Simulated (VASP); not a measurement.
# Nb (Fd-3m) in VASP: a series of runs

Runs on Nb. Level: PBE. Tasks: electric field gradients.

All numbers are computed with VASP 6.6.1; they aren't measurements. Logs are shortened: lines on timing, memory, paths and dates and some standing lists are left out, and cuts for length are marked.

### 1 The cell of the first run

It takes space group Fd-3m (No. 227, cubic). Conventional cell: a = 5.793 Å, b = 5.793 Å, c = 5.793 Å, α = 90.00°, β = 90.00°, γ = 90.00°. Nb (site symmetry -43m) has 4 Nb at 2.51 Å within 3.3 Å.

This isn't the form of Nb at room conditions, which is bcc.

### 2 Electric field gradients, PBE (24.30 Å³/atom)

Input file INCAR:

```
SYSTEM = Nb
ALGO = Normal
EDIFF = 1E-8
ENCUT = 520
GGA = PE
ISIF = 2
ISMEAR = -1
LASPH = .TRUE.
LCHARG = .FALSE.
LEFG = .TRUE.
LREAL = .FALSE.
LWAVE = .FALSE.
NBANDS = 20
NELM = 60
PREC = Accurate
SIGMA = 0.08
```

Input file KPOINTS:

```
k-points
0
G
  11 11 11
  0 0 0
```

Input file POSCAR:

```
Nb
1.0
    0.0000000000      2.8964242119      2.8964242119
    2.8964242119      0.0000000000      2.8964242119
    2.8964242119      2.8964242119      0.0000000000
Nb
2
Direct
    0.0000000000      0.0000000000      0.0000000000
    0.2500000000      0.2500000000      0.2500000000
```

Potentials or basis: VASP PAW PBE potentials, release 64 (Nb_sv).

Command:

```
$ cat potpaw_PBE.64/Nb_sv/POTCAR > POTCAR
$ mpirun -np 1 vasp_std > vasp.out
```

OUTCAR:

```text
SYSTEM = Nb
   EDIFF = 1E-8
   ENCUT = 520
   GGA = PE
   ISIF = 2
   ISMEAR = -1
   LASPH = .TRUE.
   LREAL = .FALSE.
   NELM = 60
   PREC = Accurate

 ion  position               nearest neighbor table
   1  0.000  0.000  0.000-   2 2.51   2 2.51   2 2.51   2 2.51
   2  0.250  0.250  0.250-   1 2.51   1 2.51   1 2.51   1 2.51

  LATTYP: Found a face centered cubic cell.
 ALAT       =     5.7928484238

  Lattice vectors:

 A1 = (   0.0000000000,   2.8964242119,   2.8964242119)
 A2 = (   2.8964242119,   0.0000000000,   2.8964242119)
 A3 = (   2.8964242119,   2.8964242119,   0.0000000000)

Analysis of symmetry for initial positions (statically):
=====================================================================
 Subroutine PRICEL returns:
 Original cell was already a primitive cell.

 Routine SETGRP: Setting up the symmetry group for a
 face centered cubic supercell.

 Subroutine GETGRP returns: Found 48 space group operations
 (whereof 24 operations were pure point group operations)
 out of a pool of 48 trial point group operations.

The static configuration has the point symmetry T_d .
 The point group associated with its full space group is O_h .

Analysis of symmetry for dynamics (positions and initial velocities):
=====================================================================
 Subroutine PRICEL returns:
 Original cell was already a primitive cell.

 Routine SETGRP: Setting up the symmetry group for a
 face centered cubic supercell.

 Subroutine GETGRP returns: Found 48 space group operations
 (whereof 24 operations were pure point group operations)
 out of a pool of 48 trial point group operations.

The dynamic configuration has the point symmetry T_d .
 The point group associated with its full space group is O_h .

 Subroutine INISYM returns: Found 48 space group operations
 (whereof 24 operations are pure point group operations),
 and found     1 'primitive' translations

----------------------------------------------------------------------------------------

                                     Primitive cell

  volume of cell :      48.5978

  direct lattice vectors                    reciprocal lattice vectors
     0.000000000  2.896424212  2.896424212    -0.172626647  0.172626647  0.172626647
     2.896424212  0.000000000  2.896424212     0.172626647 -0.172626647  0.172626647
     2.896424212  2.896424212  0.000000000     0.172626647  0.172626647 -0.172626647

  length of vectors
     4.096162403  4.096162403  4.096162403     0.298998123  0.298998123  0.298998123

  position of ions in fractional coordinates (direct lattice)
     0.000000000  0.000000000  0.000000000
     0.250000000  0.250000000  0.250000000

  ion indices of the primitive-cell ions
   primitive index   ion index
                 1           1
                 2           2

----------------------------------------------------------------------------------------

 KPOINTS: k-points

Automatic generation of k-mesh.
 Grid dimensions read from file:
 generate k-points for:   11   11   11

 Generating k-lattice:

  Cartesian coordinates                     Fractional coordinates (reciprocal lattice)
    -0.015693332  0.015693332  0.015693332     0.090909091  0.000000000  0.000000000
     0.015693332 -0.015693332  0.015693332     0.000000000  0.090909091  0.000000000
     0.015693332  0.015693332 -0.015693332     0.000000000  0.000000000  0.090909091

  Length of vectors
     0.027181648  0.027181648  0.027181648

  Shift w.r.t. Gamma in fractional coordinates (k-lattice)
     0.000000000  0.000000000  0.000000000

 Subroutine IBZKPT returns following result:
 ===========================================

 Found     56 irreducible k-points:

 Following reciprocal coordinates:
            Coordinates               Weight
  0.000000  0.000000  0.000000      1.000000
  0.090909  0.000000  0.000000      8.000000
  0.181818  0.000000  0.000000      8.000000
  0.272727  0.000000  0.000000      8.000000
  0.363636  0.000000  0.000000      8.000000
  0.454545  0.000000  0.000000      8.000000
[... 16 lines left out ...]
 -0.272727  0.181818  0.000000     24.000000
 -0.181818  0.181818  0.000000     12.000000
 [... further k-points ...]
   k-points           NKPTS =     56   k-points in BZ     NKDIM =     56   number of bands    NBANDS=     20
   number of dos      NEDOS =    301   number of ions     NIONS =      2
   total plane-waves  NPLWV =  27000
   dimension x,y,z NGX =    30 NGY =   30 NGZ =   30
   dimension x,y,z NGXF=    60 NGYF=   60 NGZF=   60
   ions per type =               2
   NGX,Y,Z   is equivalent  to a cutoff of  12.18, 12.18, 12.18 a.u.
   NGXF,Y,Z  is equivalent  to a cutoff of  24.35, 24.35, 24.35 a.u.
 SYSTEM =  Nb
   PREC   = accura    normal or accurate (medium, high low for compatibility)
   ISTART =      0    job   : 0-new  1-cont  2-samecut
   ICHARG =      2    charge: 1-file 2-atom 10-const
   ISPIN  =      1    spin polarized calculation?
   LNONCOLLINEAR =      F non collinear calculations
   LSORBIT =      F    spin-orbit coupling
   LASPH  =      T    aspherical Exc in radial PAW
   ENCUT  =  520.0 eV  38.22 Ry    6.18 a.u.   7.62  7.62  7.62*2*pi/ulx,y,z
   NELM   =     60;   NELMIN=  2; NELMDL= -5     # of ELM steps
   EDIFF  = 0.1E-07   stopping-criterion for ELM
   LREAL  =      F    real-space projection
   EDIFFG = 0.1E-06   stopping-criterion for IOM
   NSW    =      0    number of steps for IOM
   IBRION =     -1    ionic relax: 0-MD 1-quasi-New 2-CG
   NFREE  =      0    steps in history (QN), initial steepest desc. (CG)
   ISIF   =      2    stress and relaxation
   ISYM   =      2    0-nonsym 1-usesym 2-fastsym
   POTIM  = 0.5000    time-step for ionic-motion
   TEBEG  =    0.0;   TEEND  =   0.0 temperature during run
   PSTRESS=    0.0 pullay stress
   NELECT =      26.0000    total number of electrons
   NUPDOWN=      -1.0000    fix difference up-down
   EMIN   =  10.00;   EMAX   =-10.00  energy-range for DOS
   EFERMI =   0.00;   METHOD = LEGACY
   ISMEAR =    -1;   SIGMA  =   0.08  broadening in eV -4-tet -1-fermi 0-gaus
   EFERMI_NEDOS =   21; number of points for ismear=-14 and -15
   IALGO  =     38    algorithm
   IMIX   =      4    mixing-type and parameters
     AMIX     =   0.40;   BMIX     =  1.00
     AMIX_MAG =   1.60;   BMIX_MAG =  1.00
  volume/ion in A,a.u.               =      24.30       163.98
  Fermi-wavevector in a.u.,A,eV,Ry     =   1.329007  2.511458 24.031404  1.766258
  Thomas-Fermi vector in A             =   2.458201
   LORBIT       =      0    0 simple, 1 ext, 2 COOP (PROOUT), +10 PAW based schemes
   GGA     = PE    functional components
   LHFCALC =     F    Hartree Fock is set to
   AEXX    =    0.0000 exact exchange contribution
   IVDW    =     0    specifies the selected vdW correction
   LEPSILON=     F    determine dielectric tensor
   LRPA    =     F    only Hartree local field effects (RPA)
 non-spin polarized calculation
  energy-cutoff  :      520.00
  volume of cell :       48.60
 maximum number of plane-waves:      1363
   NGX = 15   NGY = 15   NGZ = 15

 number of electron      26.0000004 magnetization

 Free energy of the ion-electron system (eV)
  ---------------------------------------------------
  ext. energy  EPLUGINS =         0.00000000
  ---------------------------------------------------
  free energy    TOTEN  =       -15.34695848 eV

  energy without entropy =      -15.27995890  energy(sigma->0) =      -15.31345869

 E-fermi :   7.3496     XC(G=0): -10.5977

 val. band max:        7.3407518430   @ k =  -0.4545   0.1818   0.0909
 cond. band min:       7.3672515116   @ k =   0.3636   0.2727   0.0909
 fundamental gap:      0.0264996686
 Fermi energy:         7.3495681399

 k-point     1 :       0.0000    0.0000    0.0000
  band No.  band energies     occupation
      1     -47.1936      2.00000
      2     -46.3610      2.00000
      3     -23.6287      2.00000
      4     -23.6287      2.00000
      5     -23.6287      2.00000
      6     -22.3384      2.00000
[... 12 lines left out ...]
     19      12.9079      0.00000
     20      18.0494      0.00000

 k-point     2 :       0.0909    0.0000    0.0000
  band No.  band energies     occupation
      1     -47.1815      2.00000
      2     -46.3741      2.00000
      3     -23.6425      2.00000
      4     -23.6425      2.00000
      5     -23.6286      2.00000
      6     -22.3379      2.00000
[... 12 lines left out ...]
     19      12.8810      0.00000
     20      17.5079      0.00000

 k-point     3 :       0.1818    0.0000    0.0000
  band No.  band energies     occupation
      1     -47.1470      2.00000
      2     -46.4115      2.00000
      3     -23.6783      2.00000
      4     -23.6783      2.00000
      5     -23.6293      2.00000
      6     -22.3358      2.00000
[... 12 lines left out ...]
     19      12.7908      0.00000
     20      17.0649      0.00000

 k-point     4 :       0.2727    0.0000    0.0000
  band No.  band energies     occupation
      1     -47.0957      2.00000
      2     -46.4666      2.00000
      3     -23.7223      2.00000
      4     -23.7223      2.00000
      5     -23.6318      2.00000
      6     -22.3309      2.00000
[... 12 lines left out ...]
     19      12.6130      0.00000
     20      16.0288      0.00000

 k-point     5 :       0.3636    0.0000    0.0000
  band No.  band energies     occupation
      1     -47.0390      2.00000
      2     -46.5268      2.00000
      3     -23.7603      2.00000
      4     -23.7603      2.00000
      5     -23.6356      2.00000
      6     -22.3245      2.00000
[... 12 lines left out ...]
     19      12.3324      0.00000
     20      14.1166      0.00000
[... 353 lines left out ...]
      6     -22.5403      2.00000
[... 12 lines left out ...]
     19      12.2016      0.00000
     20      12.6893      0.00000

 k-point    22 :      -0.3636    0.1818    0.0000
  band No.  band energies     occupation
      1     -46.9682      2.00000
      2     -46.6009      2.00000
      3     -23.9162      2.00000
      4     -23.8039      2.00000
      5     -23.4364      2.00000
      6     -22.5161      2.00000
[... 12 lines left out ...]
     19      12.7568      0.00000
     20      13.2435      0.00000

 k-point    23 :      -0.2727    0.1818    0.0000
  band No.  band energies     occupation
      1     -47.0199      2.00000
      2     -46.5470      2.00000
      3     -23.8841      2.00000
      4     -23.7636      2.00000
      5     -23.4810      2.00000
      6     -22.4740      2.00000
[... 12 lines left out ...]
     19      13.0660      0.00000
     20      14.7528      0.00000

 k-point    24 :      -0.1818    0.1818    0.0000
  band No.  band energies     occupation
      1     -47.0762      2.00000
      2     -46.4874      2.00000
      3     -23.8241      2.00000
      4     -23.7199      2.00000
      5     -23.5372      2.00000
      6     -22.4224      2.00000
[... 12 lines left out ...]
     19      13.1411      0.00000
     20      16.6041      0.00000

 [... further k-points ...]
[... 5 lines left out ...]
  --------------------------------------------------------------------------------------
  -------------------------------------------------------------------------------------
  Total        1.3811922      1.3811922      1.3811922      0.0000000      0.0000000      0.0000000
  in kB       45.5352999     45.5352999     45.5352999      0.0000000      0.0000000      0.0000000
  external PRESSURE =      45.5352999 kB  Pullay stress =       0.0000000 kB

 VOLUME and BASIS-vectors are now :
 -----------------------------------------------------------------------------
  energy-cutoff  :      520.00
  volume of cell :       48.60
      direct lattice vectors                 reciprocal lattice vectors
     0.000000000  2.896424212  2.896424212    -0.172626647  0.172626647  0.172626647
     2.896424212  0.000000000  2.896424212     0.172626647 -0.172626647  0.172626647
     2.896424212  2.896424212  0.000000000     0.172626647  0.172626647 -0.172626647

 POSITION                                       TOTAL-FORCE (eV/Angst)
 -----------------------------------------------------------------------------------
      0.00000      0.00000      0.00000        -0.000000      0.000000      0.000000
      1.44821      1.44821      1.44821         0.000000     -0.000000     -0.000000
 -----------------------------------------------------------------------------------
    total drift:                                0.000000     -0.000000      0.000000

  FREE ENERGIE OF THE ION-ELECTRON SYSTEM (eV)
  ---------------------------------------------------
  free  energy   TOTEN  =       -15.3469584786 eV

  energy  without entropy=      -15.2799589021  energy(sigma->0) =      -15.31345869

 Electric field gradients (V/A^2)
---------------------------------------------------------------------
 ion       V_xx      V_yy      V_zz      V_xy      V_xz      V_yz
---------------------------------------------------------------------
   1       0.000     0.000     0.000    -0.000    -0.000    -0.000
   2       0.000     0.000     0.000    -0.000    -0.000    -0.000
---------------------------------------------------------------------

 Electric field gradients after diagonalization (V/A^2)
 (convention: |V_zz| > |V_xx| > |V_yy|)
----------------------------------------------------------------------
 ion       V_xx      V_yy      V_zz     asymmetry (V_yy - V_xx)/ V_zz
----------------------------------------------------------------------
   1       0.000     0.000    -0.001       0.000
   2       0.000     0.000    -0.001       0.000
----------------------------------------------------------------------

           NMR quadrupolar parameters

 Cq : quadrupolar parameter    Cq=e*Q*V_zz/h
 eta: asymmetry parameters     (V_yy - V_xx)/ V_zz
 Q  : nuclear electric quadrupole moment in mb (millibarn)
----------------------------------------------------------------------
 ion       Cq(MHz)       eta       Q (mb)
----------------------------------------------------------------------
   1      -0.000       0.000       1.000
   2      -0.000       0.000       1.000
----------------------------------------------------------------------
```

It took 28 s on 1 thread of Intel Xeon 6975P-C (Granite Rapids), shared host; peak memory 0.18 GiB.

Results:

```
Free energy                             : -15.3470 eV
Pressure                                : 4.6 GPa
Band gap on the k mesh                  : zero (bands 13 and 14 overlap by 1.30 eV)
Largest electric field gradient by atom : under 0.05 V/Å² on every atom
```

Levels at points of the mesh, in eV from the Fermi level:
| k point | band 11 | band 12 | band 13 | band 14 | band 15 | band 16 |
| --- | --- | --- | --- | --- | --- | --- |
| (0.00, 0.00, 0.00) | -1.63 | -0.57 | -0.57 | -0.57 | 2.01 | 2.01 |

Caveat: the cell stands under pressure.

(Part 1 of 3 ends here.)

The gap in the log of VASP goes by the Fermi energy; the results here count the filled bands.